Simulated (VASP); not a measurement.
# Au (Fd-3m) in VASP: settings compared, part 2 of 2

VASP 6.6.1.

### 4 Electric field gradients, r2SCAN

Contents of POSCAR:

```
Au
1.0
    0.0000000000      3.0803033950      3.0803033950
    3.0803033950      0.0000000000      3.0803033950
    3.0803033950      3.0803033950      0.0000000000
Au
2
Direct
    0.0000000000      0.0000000000      0.0000000000
    0.2500000000      0.2500000000      0.2500000000
```

Contents of INCAR.step1:

```
PREC     = Accurate       # precision mode
ENCUT    = 440            # plane-wave cutoff, eV
ISMEAR   = -1             # smearing method
SIGMA    = 0.05           # smearing width, eV
LREAL    = F              # projectors in reciprocal space
LASPH    = T              # aspherical terms in the spheres
NELM     = 120            # most SCF steps
NBANDS   = 18             # bands
GGA      = PE             # functional
ALGO     = Normal         # electronic algorithm
EDIFF    = 1E-5           # SCF threshold, eV
LWAVE    = T              # write WAVECAR
LCHARG   = F              # write CHGCAR
GGA_COMPAT= F
```

Contents of INCAR.step2:

```
PREC     = Accurate       # precision mode
ENCUT    = 440            # plane-wave cutoff, eV
EDIFF    = 1E-8           # SCF threshold, eV
ISMEAR   = -1             # smearing method
SIGMA    = 0.05           # smearing width, eV
LREAL    = F              # projectors in reciprocal space
LASPH    = T              # aspherical terms in the spheres
NELM     = 120            # most SCF steps
ALGO     = Normal         # electronic algorithm
ISIF     = 2              # what is computed and relaxed
LWAVE    = F              # write WAVECAR
LCHARG   = F              # write CHGCAR
METAGGA  = R2SCAN         # meta-GGA
LMIXTAU  = T            
LEFG     = T            
NBANDS   = 18             # bands
ISTART   = 1            
GGA_COMPAT= F
```

Contents of KPOINTS:

```
Automatic mesh
0
Gamma
  10 10 10
```

Potentials or basis: VASP PAW PBE potentials, release 64 (Au).

Launch:

```bash
$ cat potpaw_PBE.64/Au/POTCAR > POTCAR
$ cp INCAR.step1 INCAR
$ mpirun -np 1 vasp_std > vasp.out
$ cp INCAR.step2 INCAR
$ mpirun -np 1 vasp_std > vasp.out
```

OUTCAR:

```text
PREC = Accurate
   ENCUT = 440
   EDIFF = 1E-8
   ISMEAR = -1
   LREAL = F
   LASPH = T
   NELM = 120
   ISIF = 2
   METAGGA = R2SCAN
   ISTART = 1

 ion  position               nearest neighbor table
   1  0.000  0.000  0.000-   2 2.67   2 2.67   2 2.67   2 2.67
   2  0.250  0.250  0.250-   1 2.67   1 2.67   1 2.67   1 2.67

  LATTYP: Found a face centered cubic cell.
 ALAT       =     6.1606067900

  Lattice vectors:

 A1 = (   0.0000000000,   3.0803033950,   3.0803033950)
 A2 = (   3.0803033950,   0.0000000000,   3.0803033950)
 A3 = (   3.0803033950,   3.0803033950,   0.0000000000)

Analysis of symmetry for initial positions (statically):
=====================================================================
 Subroutine PRICEL returns:
 Original cell was already a primitive cell.

 Routine SETGRP: Setting up the symmetry group for a
 face centered cubic supercell.

 Subroutine GETGRP returns: Found 48 space group operations
[... 695 lines left out ...]
     0.000000000  3.080303395  3.080303395    -0.162321673  0.162321673  0.162321673
     3.080303395  0.000000000  3.080303395     0.162321673 -0.162321673  0.162321673
     3.080303395  3.080303395  0.000000000     0.162321673  0.162321673 -0.162321673

 POSITION                                       TOTAL-FORCE (eV/Angst)
 -----------------------------------------------------------------------------------
      0.00000      0.00000      0.00000        -0.000000     -0.000000     -0.000000
      1.54015      1.54015      1.54015         0.000000      0.000000      0.000000
 -----------------------------------------------------------------------------------
    total drift:                                0.000000     -0.000000      0.000000

  FREE ENERGIE OF THE ION-ELECTRON SYSTEM (eV)
  ---------------------------------------------------
  free  energy   TOTEN  =       -99.5941651555 eV

  energy  without entropy=      -99.5906685386  energy(sigma->0) =      -99.59241685

 Electric field gradients (V/A^2)
---------------------------------------------------------------------
 ion       V_xx      V_yy      V_zz      V_xy      V_xz      V_yz
---------------------------------------------------------------------
   1      -0.000    -0.000    -0.000     0.001     0.001     0.001
   2      -0.000    -0.000    -0.000     0.001     0.001     0.001
---------------------------------------------------------------------

 Electric field gradients after diagonalization (V/A^2)
 (convention: |V_zz| > |V_xx| > |V_yy|)
----------------------------------------------------------------------
 ion       V_xx      V_yy      V_zz     asymmetry (V_yy - V_xx)/ V_zz
----------------------------------------------------------------------
   1      -0.001    -0.001     0.002       0.000
   2      -0.001    -0.001     0.002       0.000
----------------------------------------------------------------------

           NMR quadrupolar parameters

 Cq : quadrupolar parameter    Cq=e*Q*V_zz/h
 eta: asymmetry parameters     (V_yy - V_xx)/ V_zz
 Q  : nuclear electric quadrupole moment in mb (millibarn)
----------------------------------------------------------------------
 ion       Cq(MHz)       eta       Q (mb)
----------------------------------------------------------------------
   1       0.000       0.000       1.000
   2       0.000       0.000       1.000
----------------------------------------------------------------------
```

OSZICAR.step1:

```text
N       E                     dE             d eps       ncg     rms          rms(c)
DAV:   1     0.104006806238E+03    0.10401E+03   -0.96641E+03  1748   0.946E+02
DAV:   2    -0.348960132433E+01   -0.10750E+03   -0.10232E+03  1804   0.215E+02
DAV:   3    -0.539405769849E+01   -0.19045E+01   -0.18956E+01  2048   0.288E+01
DAV:   4    -0.540629483560E+01   -0.12237E-01   -0.12236E-01  1870   0.242E+00
DAV:   5    -0.540649532961E+01   -0.20049E-03   -0.20049E-03  1920   0.326E-01    0.808E+00
DAV:   6    -0.503869940115E+01    0.36780E+00   -0.11762E+00  1850   0.807E+00    0.594E+00
DAV:   7    -0.502749166678E+01    0.11208E-01   -0.20161E-02  1848   0.102E+00    0.324E+00
DAV:   8    -0.502407668866E+01    0.34150E-02   -0.18481E-03  1806   0.296E-01    0.640E-02
DAV:   9    -0.502410298184E+01   -0.26293E-04   -0.40018E-05  2038   0.440E-02    0.261E-02
DAV:  10    -0.502411870652E+01   -0.15725E-04   -0.13754E-05  1698   0.260E-02    0.316E-03
DAV:  11    -0.502411871977E+01   -0.13246E-07   -0.24436E-07   960   0.374E-03
   1 F= -.50241187E+01 E0= -.50222185E+01  d E =-.380035E-02
```

Wall time 4.7 min (1 thread of Intel Xeon 8259CL, shared host); peak memory 0.18 GiB.

Results:

```yaml
Free_energy: -99.5942 eV
Pressure: -2.3 GPa
Band_gap_on_the_k_mesh: zero (bands 11 and 12 overlap by 0.71 eV)
Largest_electric_field_gradient_by_atom: zero within the noise of the run
```

Caveat: the PAW data sets were made with another functional, which shifts forces and pressure a little; spin-orbit coupling is left out, which moves the levels of the heavy elements.

### 5 The runs side by side

| level | cell | cutoff (eV) | gap on the mesh (eV) | pressure (GPa) |
| --- | --- | --- | --- | --- |
| PBE | a = 4.356 Å, angles 60.0°, 2 atoms | 400 | none | -0.1 |
| r2SCAN | a = 4.297 Å, angles 60.0°, 2 atoms | 440 | none | 0.1 |
| r2SCAN | a = 4.356 Å, angles 60.0°, 2 atoms | 440 | none | -2.3 |

Alike in all rows: task electric field gradients; potentials or basis VASP PAW PBE potentials, release 64 (Au); no spin polarisation; k mesh 10 × 10 × 10; smearing fermi-dirac 0.05 eV.

Caveats: spin-orbit coupling is left out, which moves the levels of the heavy elements; the PAW data sets were made with another functional, which shifts forces and pressure a little (at least some runs).

Total energies depend on the potentials used, so only differences within one code and one set of settings carry meaning.
